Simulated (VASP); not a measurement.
# HoSiI4 (P2/m) in VASP: notebook, part 2 of 2

VASP 6.6.1.

### 4 Single point, PBE

This run uses another cell than the first one, of 45.52 Å³/atom.

File INCAR:

```
  PREC = Accurate
  ENCUT = 500
  EDIFF = 1E-6
  ISMEAR = 0
  SIGMA = 0.1
  LREAL = F
  LASPH = T
  NELM = 200
  ALGO = Normal
  ISIF = 2
  LWAVE = F
  LCHARG = T
  GGA = PE
  LELF = T
  LVHAR = T
  NBANDS = 30
  GGA_COMPAT = F
  LMAXMIX = 6
```

File KPOINTS:

```
Automatic mesh
0
Gamma
  4 8 4
```

File POSCAR:

```
HoSiI4
1.0
    8.6296591536      0.0000000000     -1.3223823253
    0.0000000000      4.2974783435      0.0000000000
   -2.5216950096      0.0000000000      7.7506026020
Ho Si I
1 1 4
Direct
    0.5000000000      0.5000000000      0.5000000000
    0.0000000000      0.0000000000      1.0000000000
    0.2908177073      0.0000000000      0.5674175550
    0.7427249483      0.5000000000      0.9119174212
    0.2572750517      0.5000000000      0.0880825788
    0.7091822927      1.0000000000      0.4325824450
```

Potentials or basis: VASP PAW PBE potentials, release 64 (Ho_3, Si, I), 4f in core.

Command:

```sh
cat potpaw_PBE.64/Ho_3/POTCAR potpaw_PBE.64/Si/POTCAR potpaw_PBE.64/I/POTCAR > POTCAR
mpirun -np 1 vasp_std > vasp.out
```

OUTCAR:

```text
PREC = Accurate
   ENCUT = 500
   EDIFF = 1E-6
   ISMEAR = 0
   LREAL = F
   LASPH = T
   NELM = 200
   ISIF = 2
   GGA = PE

 ion  position               nearest neighbor table
   1  0.500  0.500  0.500-   3 3.03   6 3.03   3 3.03   6 3.03   5 3.06   4 3.06
   2  0.000  0.000  0.000-   4 2.95   5 2.95   4 2.95   5 2.95
   3  0.291  0.000  0.567-   1 3.03   1 3.03
   4  0.743  0.500  0.912-   2 2.95   2 2.95   1 3.06
   5  0.257  0.500  0.088-   2 2.95   2 2.95   1 3.06
   6  0.709  0.000  0.433-   1 3.03   1 3.03
[... 1001 lines left out ...]
  -------------------------------------------------------------------------------------
  Total        0.0785811      0.0637605      0.0897423      0.0000000      0.0000000      0.0026795
  in kB        0.4609951      0.3740506      0.5264726      0.0000000      0.0000000      0.0157194
  external PRESSURE =       0.4538395 kB  Pullay stress =       0.0000000 kB

 VOLUME and BASIS-vectors are now :
 -----------------------------------------------------------------------------
  energy-cutoff  :      500.00
  volume of cell :      273.11
      direct lattice vectors                 reciprocal lattice vectors
     8.629659154  0.000000000 -1.322382325     0.121959908  0.000000000  0.039680230
     0.000000000  4.297478343  0.000000000     0.000000000  0.232694599  0.000000000
    -2.521695010  0.000000000  7.750602602     0.020808398  0.000000000  0.135792336

 POSITION                                       TOTAL-FORCE (eV/Angst)
 -----------------------------------------------------------------------------------
      3.05398      2.14874      3.21411         0.000000      0.000000      0.000000
      0.00000      0.00000      0.00000         0.000000      0.000000      0.000000
      1.07880      0.00000      4.01326        -0.018854      0.000000      0.006667
      4.10989      2.14874      6.08574         0.007183     -0.000000      0.012513
      1.99808      2.14874      0.34248        -0.007183      0.000000     -0.012513
      5.02916      0.00000      2.41496         0.018854      0.000000     -0.006667
 -----------------------------------------------------------------------------------
    total drift:                                0.000000     -0.000000     -0.000000

  FREE ENERGIE OF THE ION-ELECTRON SYSTEM (eV)
  ---------------------------------------------------
  free  energy   TOTEN  =       -19.7119833928 eV

  energy  without entropy=      -19.6776249202  energy(sigma->0) =      -19.69480416
```

OSZICAR:

```text
N       E                     dE             d eps       ncg     rms          rms(c)
DAV:   1     0.285447213670E+03    0.28545E+03   -0.14324E+04  3024   0.104E+03
DAV:   2     0.128859714088E+02   -0.27256E+03   -0.26071E+03  5042   0.309E+02
[... 11 lines left out ...]
DAV:  14    -0.197119787129E+02    0.49958E-05   -0.33332E-06  3624   0.979E-03    0.398E-02
DAV:  15    -0.197119990557E+02   -0.20343E-04   -0.15037E-04  4722   0.616E-02    0.122E-01
DAV:  16    -0.197119892218E+02    0.98339E-05   -0.20285E-05  4774   0.231E-02    0.863E-02
DAV:  17    -0.197119858669E+02    0.33549E-05   -0.23669E-06  3012   0.863E-03    0.612E-02
DAV:  18    -0.197119830108E+02    0.28561E-05   -0.79043E-06  4574   0.126E-02    0.183E-02
DAV:  19    -0.197119833928E+02   -0.38198E-06   -0.30423E-06  3154   0.101E-02
   1 F= -.19711983E+02 E0= -.19694804E+02  d E =-.343585E-01
```

stdout:

```text
POSCAR found type information on POSCAR HoSiI
 POSCAR found :  3 types and       6 ions
 scaLAPACK will be used
 LDA part: xc-table for (Slater+PW92), standard interpolation
 POSCAR, INCAR and KPOINTS ok, starting setup
 FFT: planning ... GRIDC
 FFT: planning ... GRID_SOFT
 FFT: planning ... GRID
 WAVECAR not read
 entering main loop
```

Wall time 7.4 min (1 thread of Intel Xeon Platinum 8259CL at 2.50GHz (Skylake/Cascade Lake), shared host); peak memory 0.58 GiB.

Results:

* Free energy: -19.7120 eV
* Pressure: 0.0 GPa
* Largest force: 0.020 eV/Å
* Band gap on the k mesh: zero (an odd number of electrons rules out a gap without spin polarisation)

Forces in eV/Å, atoms in the order of the input:
```
Ho   0.000  0.000  0.000
Si   0.000  0.000  0.000
I   -0.019  0.000  0.007
I    0.007  0.000  0.013
I   -0.007  0.000 -0.013
I    0.019  0.000 -0.007
```

Levels at points of the mesh, in eV from the Fermi level:
```csv
k point,band 19,band 20,band 21,band 22,band 23,band 24
"(0.00, 0.00, 0.00)",-2.88,-2.38,0.07,0.23,0.96,1.33
"(0.50, 0.00, 0.00)",-2.79,-2.19,-0.07,0.16,0.77,0.78
"(0.00, 0.50, 0.00)",-2.98,-2.27,-0.04,0.42,0.73,1.84
"(0.50, 0.50, 0.00)",-3.25,-2.34,-0.07,0.90,1.20,1.92
"(0.00, 0.00, 0.50)",-2.85,-2.18,-0.02,0.12,0.77,0.78
"(0.50, 0.00, 0.50)",-3.01,-2.35,0.13,0.23,0.96,1.34
"(0.00, 0.50, 0.50)",-3.20,-2.23,-0.19,0.81,0.97,1.89
"(0.50, 0.50, 0.50)",-3.09,-2.23,-0.15,0.37,0.67,1.92
```

Caveat: spin-orbit coupling is left out, which moves the levels of the heavy elements; the 4f electrons are frozen in the core, so they carry no moment and show no levels; an odd number of electrons without spin polarisation forces a metal; a magnetic or distorted state may lie lower; the run has no spin polarisation.

### 5 Summary

| cell | k mesh | gap on the mesh (eV) | pressure (GPa) | largest force (eV/Å) |
| --- | --- | --- | --- | --- |
| a = 8.257, b = 4.298, c = 7.998 Å, angles 90.0, 112.3, 90.0°, 6 atoms, atomic positions A | 2 × 4 × 4 | none | 0.1 | 0.03 |
| a = 8.676, b = 4.297, c = 8.099 Å, angles 90.0, 116.3, 90.0°, 6 atoms, atomic positions B | 4 × 8 × 4 | none | 0.1 | 0.02 |
| a = 8.730, b = 4.297, c = 8.151 Å, angles 90.0, 116.7, 90.0°, 6 atoms, atomic positions C | 4 × 8 × 4 | none | 0.0 | 0.02 |

Alike in all rows: task single point; level PBE; potentials or basis VASP PAW PBE potentials, release 64 (Ho_3, Si, I), 4f in core; no spin polarisation; cutoff (eV) 500; smearing gaussian 0.1 eV.

Caveats: some runs use coarse meshes; spin-orbit coupling is left out, which moves the levels of the heavy elements; the 4f electrons are frozen in the core, so they carry no moment and show no levels; an odd number of electrons without spin polarisation forces a metal; a magnetic or distorted state may lie lower; the run has no spin polarisation.

Total energies depend on the potentials used, so only differences within one code and one set of settings carry meaning.
